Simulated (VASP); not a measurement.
Input of a VASP 6.6.1 run:

Contents of INCAR:

```
SYSTEM = Al17N15
  PREC = Accurate
  ENCUT = 520
  EDIFF = 1E-6
  ISMEAR = -1
  SIGMA = 0.01
  LREAL = Auto
  LASPH = .TRUE.
  NELM = 200
  ALGO = Normal
  ISIF = 2
  LWAVE = .FALSE.
  LCHARG = .FALSE.
  ISPIN = 2
  MAGMOM = 0 0 0 0 0 0.03 0 0 0 0.02 0 0 0 0 0.12 0 0 0.18 0 0 0 0.05 0.01 0 0 0.04 0 0 0 0 0 0
  LORBIT = 11
  NUPDOWN = 1.0
  GGA = PE
  NELECT = 125.0
  NBANDS = 89
  GGA_COMPAT = .FALSE.
```

KPOINTS

```
Automatic mesh
0
G
  1 1 1
  0 0 0
```

The input POSCAR:

```
Al17N15
1.0
    6.2595139128      0.0000000578      0.0000000000
   -3.1297570064      5.4208980350      0.0000000000
    0.0000000000      0.0000000000     10.0348065929
Al N
17 15
Direct
    0.3362960367      0.1609943372      0.2566126631
    0.1634481595      0.3404007001      0.5033044518
    0.3324260140      0.1733390715      0.7504996724
    0.1707336902      0.3306622376      1.0087842703
    0.3367840554      0.6611356769      0.2600276524
    0.1701767958      0.8591855459      0.5080776989
    0.3286124792      0.6621246231      0.7565862824
    0.1958000919      0.8444682524      0.9913971710
    0.8393436748      0.1645992020      0.2591147430
    0.6518202566      0.3409604371      0.5048210053
    0.8420455702      0.1752170402      0.7557350577
    0.6546716359      0.3016881697      0.9892816821
    0.8533129671      0.6363572291      0.1594872808
    0.6384571132      0.8648341034      0.5292854036
    0.8072830730      0.7118325076      0.3811638635
    0.8346909617      0.6703505992      0.7549502622
    0.6673287715      0.8348852389      1.0020531396
    0.3296323438      0.1802946886      0.4428943100
    0.1725593993      0.3284064999      0.1973659108
    0.3301874707      0.1689947574      0.9375298901
    0.1679698560      0.3362231682      0.6927428817
    0.3227991958      0.6807438128      0.4487917903
    0.1954722568      0.8340581019      0.1793364975
    0.3389879039      0.6598635938      0.9438994714
    0.1694658192      0.8359496893      0.7002895838
    0.8231990981      0.1799483880      0.4481509218
    0.6588339025      0.2951387448      0.1766709739
    0.8423447309      0.1622572801      0.9430797713
    0.6707783529      0.3373492608      0.6990149876
    0.6859295891      0.8161438437      0.2036427968
    0.8379202169      0.6604887459      0.9579404833
    0.6657891258      0.8373830150      0.7094434690
```

Potentials or basis: VASP PAW PBE potentials, release 64 (Al, N).

The run is started by

```bash
$ cat potpaw_PBE.64/Al/POTCAR potpaw_PBE.64/N/POTCAR > POTCAR
$ mpirun -np 1 vasp_gam > vasp.out
```

(1) Estimate the largest force.

Results:

(1) 2.641 eV/Å.

Caveat: the k points lie up to 1.16 Å⁻¹ apart, too coarse for converged energies, forces and pressures; the cell carries a net charge on a neutralising background, which shifts energy and pressure; the total moment is fixed, so each spin has its own Fermi level and the state may be an excited one.

The PBE single point behind this (32 atoms in its input) took 3.2 min (wall time) on one MPI rank of Intel Xeon 8481C. The host was shared, so the time is rough.
